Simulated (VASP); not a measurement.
# BeH2 (P6/mmm) in VASP: notebook

The runs below take BeH2 through single point, relaxation of cell and atoms, with PBE.

Program: VASP 6.6.1. These are calculated values, not measurements. Logs are shortened: lines on timing, memory, paths and dates and some standing lists are left out, and cuts for length are marked.

## Step 1: The cell of the first run

Symmetry: P6/mmm, No. 191, hexagonal system. The conventional cell has a = 2.714 Å, b = 2.714 Å, c = 5.458 Å, α = 90.00°, β = 90.00°, γ = 120.00°. Be (site symmetry 6mm) has 7 H at 1.66 to 2.15 Å and 1 Be at 2.13 Å within 2.2 Å. Within 1.8 Å of H (site symmetry mmm) lie 6 H at 1.36 Å. Within 1.8 Å of H (site symmetry 6/mmm) lie 6 H at 1.36 Å and 2 Be at 1.66 Å.

## Step 2: Single point, PBE

INCAR reads:

```
SYSTEM = BeH2
ALGO = Normal
EDIFF = 1E-7
ENCUT = 520
GGA = PE
ISIF = 2
ISMEAR = 0
LASPH = .True.
LCHARG = .False.
LREAL = .False.
LWAVE = .False.
NBANDS = 13
NELM = 80
PREC = Accurate
SIGMA = 0.15
```

KPOINTS reads:

```
k-points
0
Gamma
  4 4 3
  0 0 0
```

POSCAR reads:

```
BeH2
1.0
    2.7142806004      0.0000000023      0.0000000000
   -1.3571403022      2.3506359518      0.0000000000
    0.0000000000      0.0000000000      5.4578775739
Be H
2 4
Direct
    0.0000000000      0.0000000000      0.6954284590
    0.0000000000      0.0000000000      0.3045715410
    0.5000000000      0.0000000000      0.0000000000
    0.0000000000      0.5000000000      0.0000000000
    0.5000000000      0.5000000000      0.0000000000
    0.0000000000      0.0000000000      0.0000000000
```

Potentials or basis: VASP PAW PBE potentials, release 64 (Be, H).

The run is started by

```sh
$ cat potpaw_PBE.64/Be/POTCAR potpaw_PBE.64/H/POTCAR > POTCAR
$ mpirun -np 1 vasp_std > vasp.out
```

OUTCAR:

```text
SYSTEM = BeH2
   EDIFF = 1E-7
   ENCUT = 520
   GGA = PE
   ISIF = 2
   ISMEAR = 0
   LASPH = .True.
   LREAL = .False.
   NELM = 80
   PREC = Accurate

 ion  position               nearest neighbor table
   1  0.000  0.000  0.695-   2 2.13
   2  0.000  0.000  0.305-   1 2.13
   3  0.500  0.000  0.000-
   4  0.000  0.500  0.000-
   5  0.500  0.500  0.000-
   6  0.000  0.000  0.000-

  LATTYP: Found a hexagonal cell.
 ALAT       =     2.7142806004
 C/A-ratio  =     2.0108007894

  Lattice vectors:

 A1 = (   2.7142806004,   0.0000000023,   0.0000000000)
 A2 = (  -1.3571403022,   2.3506359518,   0.0000000000)
 A3 = (   0.0000000000,   0.0000000000,   5.4578775739)

Analysis of symmetry for initial positions (statically):
=====================================================================
 Subroutine PRICEL returns:
 Original cell was already a primitive cell.

 Routine SETGRP: Setting up the symmetry group for a
 hexagonal supercell.

 Subroutine GETGRP returns: Found 24 space group operations
 (whereof 24 operations were pure point group operations)
 out of a pool of 24 trial point group operations.

The static configuration has the point symmetry D_6h.

Analysis of symmetry for dynamics (positions and initial velocities):
=====================================================================
 Subroutine PRICEL returns:
 Original cell was already a primitive cell.

 Routine SETGRP: Setting up the symmetry group for a
 hexagonal supercell.

 Subroutine GETGRP returns: Found 24 space group operations
 (whereof 24 operations were pure point group operations)
 out of a pool of 24 trial point group operations.

The dynamic configuration has the point symmetry D_6h.

 Subroutine INISYM returns: Found 24 space group operations
 (whereof 24 operations are pure point group operations),
 and found     1 'primitive' translations

----------------------------------------------------------------------------------------

                                     Primitive cell

  volume of cell :      34.8228

  direct lattice vectors                    reciprocal lattice vectors
     2.714280600  0.000000002  0.000000000     0.368421747  0.212708395  0.000000000
[... 88 lines left out ...]
   NELECT =       8.0000    total number of electrons
   NUPDOWN=      -1.0000    fix difference up-down
   EMIN   =  10.00;   EMAX   =-10.00  energy-range for DOS
   EFERMI =   0.00;   METHOD = LEGACY
   ISMEAR =     0;   SIGMA  =   0.15  broadening in eV -4-tet -1-fermi 0-gaus
   EFERMI_NEDOS =   21; number of points for ismear=-14 and -15
   IALGO  =     38    algorithm
   IMIX   =      4    mixing-type and parameters
     AMIX     =   0.40;   BMIX     =  1.00
     AMIX_MAG =   1.60;   BMIX_MAG =  1.00
  volume/ion in A,a.u.               =       5.80        39.17
  Fermi-wavevector in a.u.,A,eV,Ry     =   1.002652  1.894737 13.678085  1.005311
  Thomas-Fermi vector in A             =   2.135153
   LORBIT       =      0    0 simple, 1 ext, 2 COOP (PROOUT), +10 PAW based schemes
   GGA     = PE    functional components
   LHFCALC =     F    Hartree Fock is set to
   AEXX    =    0.0000 exact exchange contribution
   IVDW    =     0    specifies the selected vdW correction
   LEPSILON=     F    determine dielectric tensor
   LRPA    =     F    only Hartree local field effects (RPA)
 non-spin polarized calculation
 Gauss-broadening in eV      SIGMA  =   0.15
  energy-cutoff  :      520.00
  volume of cell :       34.82
 maximum number of plane-waves:       954
   NGX = 11   NGY = 11   NGZ = 21

 number of electron       7.9999998 magnetization

 Free energy of the ion-electron system (eV)
  ---------------------------------------------------
  ext. energy  EPLUGINS =         0.00000000
  ---------------------------------------------------
  free energy    TOTEN  =       -14.94834001 eV

  energy without entropy =      -14.93229249  energy(sigma->0) =      -14.94031625

 E-fermi :   3.1447     XC(G=0):  -9.8619

 val. band max:        3.1062415330   @ k =   0.5000  -0.0000   0.0000
 cond. band min:       3.6388899530   @ k =   0.5000  -0.0000   0.0000
 fundamental gap:      0.5326484200
 Fermi energy:         3.1447224619

 k-point     1 :       0.0000    0.0000    0.0000
  band No.  band energies     occupation
      1     -11.9367      2.00000
      2      -2.6429      2.00000
      3      -0.8906      2.00000
      4       8.7454      0.00000
      5      10.8735      0.00000
      6      11.0829      0.00000
      7      11.4702      0.00000
      8      11.4702      0.00000
      9      13.4287      0.00000
     10      13.4287      0.00000
     11      16.0779      0.00000
     12      16.0779      0.00000
     13      19.7782      0.00000
[... 98 lines left out ...]
  band No.  band energies     occupation
      1      -7.0305      2.00000
      2      -0.9061      2.00000
      3      -0.1491      2.00000
      4       0.7109      2.00000
      5       4.9309      0.00000
      6       6.2114      0.00000
      7       6.4847      0.00000
      8       8.1855      0.00000
      9      10.5905      0.00000
     10      13.5521      0.00000
     11      15.1176      0.00000
     12      15.9341      0.00000
     13      18.3150      0.00000

------------------------ aborting loop because EDIFF is reached ----------------------------------------

  FORCE on cell =-STRESS in cart. coord.  units (eV):
  Direction    XX          YY          ZZ          XY          YZ          ZX
  --------------------------------------------------------------------------------------
  -------------------------------------------------------------------------------------
  Total       -0.1572220     -0.1572220     -0.0883004      0.0000000     -0.0000000     -0.0000000
  in kB       -7.2336899     -7.2336899     -4.0626472      0.0000000     -0.0000000     -0.0000000
  external PRESSURE =      -6.1766756 kB  Pullay stress =       0.0000000 kB

 VOLUME and BASIS-vectors are now :
 -----------------------------------------------------------------------------
  energy-cutoff  :      520.00
  volume of cell :       34.82
      direct lattice vectors                 reciprocal lattice vectors
     2.714280600  0.000000002  0.000000000     0.368421747  0.212708395  0.000000000
    -1.357140302  2.350635952  0.000000000    -0.000000000  0.425416789  0.000000000
     0.000000000  0.000000000  5.457877574     0.000000000  0.000000000  0.183221405

 POSITION                                       TOTAL-FORCE (eV/Angst)
 -----------------------------------------------------------------------------------
      0.00000      0.00000      3.79556        -0.000000     -0.000000     -0.049576
      0.00000      0.00000      1.66231         0.000000     -0.000000      0.049576
      1.35714      0.00000      0.00000        -0.000000      0.000000     -0.000000
     -0.67857      1.17532      0.00000        -0.000000      0.000000     -0.000000
      0.67857      1.17532      0.00000        -0.000000      0.000000     -0.000000
      0.00000      0.00000      0.00000        -0.000000      0.000000     -0.000000
 -----------------------------------------------------------------------------------
    total drift:                                0.000000      0.000000     -0.000000

  FREE ENERGIE OF THE ION-ELECTRON SYSTEM (eV)
  ---------------------------------------------------
  free  energy   TOTEN  =       -14.9483400098 eV

  energy  without entropy=      -14.9322924868  energy(sigma->0) =      -14.94031625
```

OSZICAR:

```text
N       E                     dE             d eps       ncg     rms          rms(c)
DAV:   1    -0.202306908297E+01   -0.20231E+01   -0.28773E+03   208   0.488E+02
DAV:   2    -0.148471459380E+02   -0.12824E+02   -0.12174E+02   266   0.821E+01
DAV:   3    -0.151881689529E+02   -0.34102E+00   -0.33981E+00   273   0.106E+01
DAV:   4    -0.151888136167E+02   -0.64466E-03   -0.64462E-03   228   0.534E-01
DAV:   5    -0.151888147949E+02   -0.11782E-05   -0.11783E-05   268   0.232E-02    0.222E+00
DAV:   6    -0.150099732621E+02    0.17884E+00   -0.12606E-01   238   0.149E+00    0.123E+00
DAV:   7    -0.149480491517E+02    0.61924E-01   -0.12989E-01   233   0.162E+00    0.174E-01
DAV:   8    -0.149484042894E+02   -0.35514E-03   -0.66907E-03   228   0.539E-01    0.115E-01
DAV:   9    -0.149483602608E+02    0.44029E-04   -0.18091E-04   243   0.674E-02    0.177E-02
DAV:  10    -0.149483410072E+02    0.19254E-04   -0.91684E-05   228   0.413E-02    0.500E-03
DAV:  11    -0.149483401558E+02    0.85147E-06   -0.83232E-06   246   0.142E-02    0.314E-03
DAV:  12    -0.149483400338E+02    0.12196E-06   -0.22676E-06   238   0.706E-03    0.684E-04
DAV:  13    -0.149483400098E+02    0.24064E-07   -0.97853E-08   196   0.196E-03
   1 F= -.14948340E+02 E0= -.14940316E+02  d E =-.160475E-01
```

stdout:

```text
POSCAR found type information on POSCAR BeH
 POSCAR found :  2 types and       6 ions
 scaLAPACK will be used
 LDA part: xc-table for (Slater+PW92), standard interpolation
 POSCAR, INCAR and KPOINTS ok, starting setup
 FFT: planning ... GRIDC
 FFT: planning ... GRID_SOFT
 FFT: planning ... GRID
 WAVECAR not read
 entering main loop
```

Wall time 2.8 s (1 thread of Intel Xeon 6975P-C (Granite Rapids), shared host); peak memory 0.13 GiB.

What came out:

| Property | Result |
| --- | --- |
| Free energy | -14.9483 eV |
| Pressure | -0.6 GPa |
| Largest force | 0.050 eV/Å |
| Band gap on the k mesh | zero (band 4 reaches 8.75 eV, above the bottom of band 5 at 3.09 eV) |

Forces in eV/Å, atoms in the order of the input:
```
Be   0.000  0.000 -0.050
Be   0.000  0.000  0.050
H    0.000  0.000  0.000
H    0.000  0.000  0.000
H    0.000  0.000  0.000
H    0.000  0.000  0.000
```

Stress tensor (GPa, compression positive):
```
-0.72  0.00  0.00
 0.00 -0.72  0.00
 0.00  0.00 -0.41
```

Caveat: the k points lie up to 0.67 Å⁻¹ apart.

## Step 3: Relaxation of cell and atoms, PBE

This run uses another cell than the first one, of 7.99 Å³/atom, 1.377 times its volume.

INCAR reads:

```
SYSTEM = BeH2
ALGO = Normal ; EDIFF = 1E-6
EDIFFG = -0.08 ; ENCUT = 600
GGA = PE ; IBRION = 2
ISIF = 3 ; ISMEAR = 0
LASPH = .True. ; LCHARG = .False.
LREAL = .False. ; LWAVE = .False.
NELM = 80 ; NSW = 36
PREC = Accurate ; SIGMA = 0.15
```

KPOINTS is that of step 2.

POSCAR reads:

```
BeH2
1.0
    3.3664608500      0.0000000000      0.0000000000
   -1.6832304300      2.9154406200      0.0000000000
    0.0000000000      0.0000000000      4.8868713300
Be H
2 4
Direct
    0.0000000000      0.0000000000      0.7098052900
    0.0000000000      0.0000000000      0.2901947100
    0.5000000000      0.0000000000      0.0000000000
    0.0000000000      0.5000000000      0.0000000000
    0.5000000000      0.5000000000      0.0000000000
    0.0000000000      0.0000000000      0.0000000000
```

Potentials or basis: VASP PAW PBE potentials, release 64 (Be, H).

The run is started by

```sh
$ cat potpaw_PBE.64/Be/POTCAR potpaw_PBE.64/H/POTCAR > POTCAR
$ mpirun -np 1 vasp_std > vasp.out
```

OUTCAR:

```text
SYSTEM = BeH2
   EDIFF = 1E-6
   EDIFFG = -0.08
   ENCUT = 600
   GGA = PE
   IBRION = 2
   ISIF = 3
   ISMEAR = 0
   LASPH = .True.
   LREAL = .False.
   NELM = 80
   NSW = 36
   PREC = Accurate

 ion  position               nearest neighbor table
   1  0.000  0.000  0.710-   6 1.42   2 2.05
   2  0.000  0.000  0.290-   6 1.42   1 2.05
   3  0.500  0.000  0.000-
   4  0.000  0.500  0.000-
   5  0.500  0.500  0.000-
   6  0.000  0.000  0.000-   1 1.42   2 1.42

  LATTYP: Found a hexagonal cell.
 ALAT       =     3.3664608500
 C/A-ratio  =     1.4516346834

  Lattice vectors:

 A1 = (   3.3664608500,   0.0000000000,   0.0000000000)
 A2 = (  -1.6832304300,   2.9154406200,   0.0000000000)
 A3 = (   0.0000000000,   0.0000000000,   4.8868713300)

Analysis of symmetry for initial positions (statically):
=====================================================================
 Subroutine PRICEL returns:
 Original cell was already a primitive cell.

 Routine SETGRP: Setting up the symmetry group for a
 hexagonal supercell.

 Subroutine GETGRP returns: Found 24 space group operations
 (whereof 24 operations were pure point group operations)
[... 153 lines left out ...]
  ext. energy  EPLUGINS =         0.00000000
  ---------------------------------------------------
  free energy    TOTEN  =       -13.41127166 eV

  energy without entropy =      -13.39655481  energy(sigma->0) =      -13.40391324

------------------------ aborting loop because EDIFF is reached ----------------------------------------

  FORCE on cell =-STRESS in cart. coord.  units (eV):
  Direction    XX          YY          ZZ          XY          YZ          ZX
  --------------------------------------------------------------------------------------
  -------------------------------------------------------------------------------------
  Total       -1.6136245     -1.6136245     -0.7504386      0.0000000      0.0000000      0.0000000
  in kB      -53.9019392    -53.9019394    -25.0678477      0.0000001      0.0000000      0.0000000
  external PRESSURE =     -44.2905754 kB  Pullay stress =       0.0000000 kB
[... 286 lines left out ...]
 k-point     8 :       0.2500    0.2500    0.3333
  band No.  band energies     occupation
      1      -7.0808      2.00000
      2      -0.7638      2.00000
      3       0.0214      2.00000
      4       0.9619      2.00000
      5       5.3216      0.00000
      6       6.5930      0.00000
      7       6.9984      0.00000
      8       8.7277      0.00000

[... ionic steps 4 to 20 ...]

--------------------------------------- Ionic step       21  -------------------------------------------

 number of electron       7.9999998 magnetization

------------------------ aborting loop because EDIFF is reached ----------------------------------------
[... 75 lines left out ...]
--------------------------------------- Ionic step       23  -------------------------------------------

 number of electron       7.9999998 magnetization

 Free energy of the ion-electron system (eV)
  ---------------------------------------------------
  ext. energy  EPLUGINS =         0.00000000
  ---------------------------------------------------
  free energy    TOTEN  =       -14.94976968 eV

  energy without entropy =      -14.93531465  energy(sigma->0) =      -14.94254216

 E-fermi :   3.2469     XC(G=0):  -9.9167

 val. band max:        3.1309181905   @ k =   0.2500   0.2500   0.0000
 cond. band min:       3.2782932570   @ k =   0.5000   0.0000   0.0000
 fundamental gap:      0.1473750665
 Fermi energy:         3.2468805794
[... 119 lines left out ...]
  FREE ENERGIE OF THE ION-ELECTRON SYSTEM (eV)
  ---------------------------------------------------
  free  energy   TOTEN  =       -14.9497696765 eV

  energy  without entropy=      -14.9353146465  energy(sigma->0) =      -14.94254216

 reached required accuracy - stopping structural energy minimisation
```

CONTCAR:

```text
BeH2
   1.00000000000000
     2.6888491659638616    0.0000000011269250   -0.0000000000000000
    -1.3444245859995696    2.3286116853530090   -0.0000000000000000
    -0.0000000000000000    0.0000000000000001    5.4676988380858180
  Be              H
     2     4
Direct
     0.0000000000000000    0.0000000000000000    0.6972316588568090
     0.0000000000000000    0.0000000000000000    0.3027683411431911
     0.5000000000000000    0.0000000000000000    0.0000000000000000
     0.0000000000000000    0.5000000000000000    0.0000000000000000
     0.5000000000000000    0.5000000000000000    0.0000000000000000
     0.0000000000000000    0.0000000000000000    0.0000000000000000

  0.00000000E+00  0.00000000E+00  0.00000000E+00
  0.00000000E+00  0.00000000E+00  0.00000000E+00
  0.00000000E+00  0.00000000E+00  0.00000000E+00
  0.00000000E+00  0.00000000E+00  0.00000000E+00
  0.00000000E+00  0.00000000E+00  0.00000000E+00
  0.00000000E+00  0.00000000E+00  0.00000000E+00
```

It took 44 s on 1 thread of Intel Xeon 6975P-C (Granite Rapids), shared host; peak memory 0.17 GiB.

What came out:

| Item | Value |
| --- | --- |
| Free energy | -14.9498 eV |
| Relaxed volume | 5.71 Å³/atom |
| Relaxed cell | a = 2.689 Å, b = 2.689 Å, c = 5.468 Å, α = 90.00°, β = 90.00°, γ = 120.00° |
| Space group after relaxing (to 0.05 Å) | P6/mmm (No. 191) |
| Energy gained by relaxing | 256.4 meV/atom |
| Ionic steps | 23 |
| Pressure after relaxing | 0.7 GPa |
| Largest force after relaxing | 0.064 eV/Å |
| Band gap on the k mesh | zero (band 4 reaches 8.88 eV, above the bottom of band 5 at 3.13 eV) |

Forces on the atoms (eV/Å):
```
Be   0.000  0.000 -0.064
Be   0.000  0.000  0.064
H    0.000  0.000  0.000
H    0.000  0.000  0.000
H    0.000  0.000  0.000
H    0.000  0.000  0.000
```

Step by step:
```
step  energy change (eV)  largest force (eV/Å)  pressure (GPa)  volume (Å³)
   1              0.0000                0.6197           -4.43        47.96
   2             -0.0604                0.0389           -3.20        46.44
   3             -0.0736                0.3924           -2.19        45.43
   4             -0.1040                0.2818           -1.46        44.10
   5             -0.1566                0.0724            1.35        40.23
   6             -0.5968                0.9097            8.95        33.07
   7              1.3769                3.9722           89.24        20.99
   8             -0.7517                0.2916           15.67        30.64
   9             -0.7712                0.0467           19.61        29.55
  10             -0.7739                0.0762           19.88        29.48
  11             -0.7804                0.1657           20.70        29.27
  12             -0.7870                0.3494           22.43        28.85
  13             -0.7953                0.3395           22.29        28.87
  14             -0.8198                0.3107           21.87        28.94
  15             -0.8671                0.2553           21.05        29.08
  16             -0.9556                0.1520           19.46        29.35
  17             -1.1091                0.0256           16.51        29.89
  18             -1.3318                0.2560           11.41        30.98
  19             -1.5246                0.1497            3.37        33.19
  20             -1.5336                0.1051            1.85        33.72
  21             -1.5340                0.0971            1.45        33.87
  22             -1.5354                0.0880            1.24        33.96
  23             -1.5385                0.0637            0.65        34.23
```

Final structure:
```
Be H
1.0
     2.68885    0.00000    0.00000
    -1.34442    2.32861    0.00000
     0.00000    0.00000    5.46770
Be H
2 4
Direct
  0.00000 0.00000 0.69723
  0.00000 0.00000 0.30277
  0.50000 0.00000 0.00000
  0.00000 0.50000 0.00000
  0.50000 0.50000 0.00000
  0.00000 0.00000 0.00000
```

Caveat: the k points lie up to 0.67 Å⁻¹ apart in the final cell; the volume moved by over 15 % at a fixed basis, so the end points are rough; the relaxation stopped at a loose force limit of 0.08 eV/Å, so its end isn't a converged minimum.
